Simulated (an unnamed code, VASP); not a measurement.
# Ta2F: VASP beside the unnamed code

```
Ta F
1.0
     3.24228    0.00000    0.00000
     0.00000    3.24228    0.00000
     0.00000    0.00000   11.41065
Ta F
4 2
Direct
  0.50000 0.00000 0.77624
  0.00000 0.50000 0.92668
  0.00000 0.50000 0.22376
  0.50000 0.00000 0.07332
  0.00000 0.50000 0.38767
  0.50000 0.00000 0.61233
```

Alike in both runs: functional PBE; k mesh 10 × 10 × 4; occupations gaussian, width 0.1 eV; no spin polarisation.

The unnamed code relaxed the structure, and its values are those at the end. VASP's run is a single point on that final structure, the one shown.

|  | VASP | unnamed code |
| --- | --- | --- |
| version | VASP 6.6.1 | unnamed code |
| potentials or method | VASP PAW PBE potentials, release 64 (Ta_sv_GW, F) | scalar-relativistic, plane waves, PAW |
| plane-wave cutoff (eV) | 700 | 420 |
| valence electrons in the cell | 66 | 66 |

|  | VASP | unnamed code | unnamed code less VASP |
| --- | --- | --- | --- |
| gap on the k mesh at the Fermi level (eV) | none | none | - |
| pressure (GPa) | -0.1 | 0.0 | +0.11 |
| rms of the force components (eV/Å) | 0.074 | 0.000 | -0.0739 |

A gap of «none» marks a metal or a gap that the smearing closes. The functional is the same, so the differences come from potentials, cutoffs and numerics.

Neither program's run includes spin-orbit coupling.

Time and hardware:

|  | VASP | unnamed code |
| --- | --- | --- |
| wall time | not given | 281 s |
| run on | 1 core | 1 thread |
| processor | Intel Xeon Platinum 8259CL (Skylake/Cascade Lake) | Intel Xeon 6975P-C (Granite Rapids) |
| launch command | `mpirun -np 1 vasp_std > vasp.out` | `dft run input.yaml --threads 1 --pin off --max-ram 2560MiB --backend cpu --events-out ev --progress --plain --runs-dir out` |

Each time is that of a single run on a host shared with other jobs, which can slow it. The unnamed code's time covers its whole relaxation, of 31 steps. The unnamed code was a development build.
